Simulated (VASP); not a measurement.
## Rb: single point with r2SCAN

Crystal: Rb.

```xyz
1
Lattice="-2.8721 2.8721 2.8721 2.8721 -2.8721 2.8721 2.8721 2.8721 -2.8721" Properties=species:S:1:pos:R:3 pbc="T T T"
Rb    0.0000    0.0000    0.0000
```

```
Program                : VASP 6.6.1
Task                   : single point
Functional             : r2SCAN
Potentials or basis    : VASP PAW PBE potentials, release 64 (Rb_sv)
Cutoff                 : 550 eV
k mesh                 : 8 × 8 × 8
Occupations            : methfessel-paxton, width 0.1 eV
Spin                   : no spin polarisation
Dipole correction      : no
Further INCAR settings : ALGO = Normal; EDIFF = 1e-06; NBANDS = 10
```

* Pressure: 0.0 GPa
* Band gap on the k mesh: zero (an odd number of electrons rules out a gap without spin polarisation)

Levels at points of the mesh, in eV from the Fermi level:
```csv
k point,band 1,band 2,band 3,band 4,band 5,band 6,band 7,band 8,band 9
"(0.00, 0.00, 0.00)",-30.15,-13.64,-13.64,-13.64,-2.09,4.02,4.02,4.02,4.98
"(0.50, 0.00, 0.00)",-30.15,-13.73,-13.67,-13.64,0.31,0.64,2.81,4.66,5.36
"(0.50, 0.50, 0.50)",-30.14,-13.70,-13.70,-13.70,1.30,1.30,3.36,3.36,3.36
```

It took 3.3 min on 1 thread of Intel Xeon 8481C, with other jobs on the host, peak memory 0.25 GiB.

Caveat: the PAW data sets were made with another functional, which shifts forces and pressure a little.
